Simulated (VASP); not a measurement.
Write the native input for VASP 6.6.1 that does the following.

```yaml
Task: single point
Functional: PBEsol-based screened hybrid with 25 % exact exchange
Potentials_or_basis: VASP PAW PBE potentials, release 64 (Si, F)
Cutoff: 520 eV
k_mesh: 6 × 6 × 6
Occupations: fermi-dirac, width 0.05 eV
Spin: no spin polarisation
Dipole_correction: no
Grid_for_exact_exchange_PRECFOCK: Normal
Share_of_exact_exchange: 0.25
Further_INCAR_settings: ALGO = Normal; EDIFF = 1e-07; NBANDS = 12
Screening_parameter: 0.207 1/Å
```

SiF:

```
CELL_PARAMETERS angstrom
1.30352 0.75259 3.83949
-1.30352 0.75259 3.83949
0.00000 -1.50517 3.83949
ATOMIC_POSITIONS crystal
Si 0.50000 0.50000 0.50000
F 0.00000 0.00000 0.00000
```

One way to write it, as run:

POSCAR

```
SiF
1.0
    1.3035159697      0.7525852960      3.8394921454
   -1.3035159697      0.7525852960      3.8394921454
    0.0000000000     -1.5051705920      3.8394921454
Si F
1 1
Direct
    0.5000000000      0.5000000000      0.5000000000
    0.0000000000      0.0000000000      0.0000000000
```

INCAR.step1

```
ALGO     = Normal         # electronic algorithm
EDIFF    = 1E-5           # SCF threshold, eV
ENCUT    = 520            # plane-wave cutoff, eV
GGA      = PE             # functional
ISIF     = 2              # what is computed and relaxed
ISMEAR   = -1             # smearing method
LASPH    = T              # aspherical terms in the spheres
LCHARG   = F              # write CHGCAR
LREAL    = F              # projectors in reciprocal space
LWAVE    = T              # write WAVECAR
NBANDS   = 12             # bands
NELM     = 60             # most SCF steps
PREC     = Accurate       # precision mode
SIGMA    = 0.05           # smearing width, eV
```

INCAR.step2

```
AEXX     = 0.25           # exact-exchange fraction
ALGO     = Normal         # electronic algorithm
EDIFF    = 1E-7           # SCF threshold, eV
ENCUT    = 520            # plane-wave cutoff, eV
GGA      = PS             # functional
HFSCREEN = 0.207          # screening, 1/A
ISIF     = 2              # what is computed and relaxed
ISMEAR   = -1             # smearing method
ISTART   = 1            
LASPH    = T              # aspherical terms in the spheres
LCHARG   = F              # write CHGCAR
LHFCALC  = T              # exact exchange
LREAL    = F              # projectors in reciprocal space
LWAVE    = F              # write WAVECAR
NBANDS   = 12             # bands
NELM     = 60             # most SCF steps
PREC     = Accurate       # precision mode
PRECFOCK = Normal       
SIGMA    = 0.05           # smearing width, eV
```

KPOINTS

```
k-points
0
Gamma
  6 6 6
```

Potentials or basis: VASP PAW PBE potentials, release 64 (Si, F).

The run is started by

```sh
$ cat potpaw_PBE.64/Si/POTCAR potpaw_PBE.64/F/POTCAR > POTCAR
$ cp INCAR.step1 INCAR
$ mpirun -np 1 vasp_std > vasp.out
$ cp INCAR.step2 INCAR
$ mpirun -np 1 vasp_std > vasp.out
```

It gave:

```yaml
Pressure: -0.1 GPa
Band_gap_on_the_k_mesh: zero (an odd number of electrons rules out a gap without spin polarisation)
```

Caveat: the k points lie up to 0.47 Å⁻¹ apart, too coarse for converged energies and pressures of a metal; the PAW data sets were made with another functional, which shifts forces and pressure a little; an odd number of electrons without spin polarisation forces a metal; a magnetic or distorted state may lie lower.

Run time: 25 min on 1 thread of Intel(R) Xeon(R) Platinum 8488C (Sapphire Rapids), on a shared host, peak memory 0.28 GiB.
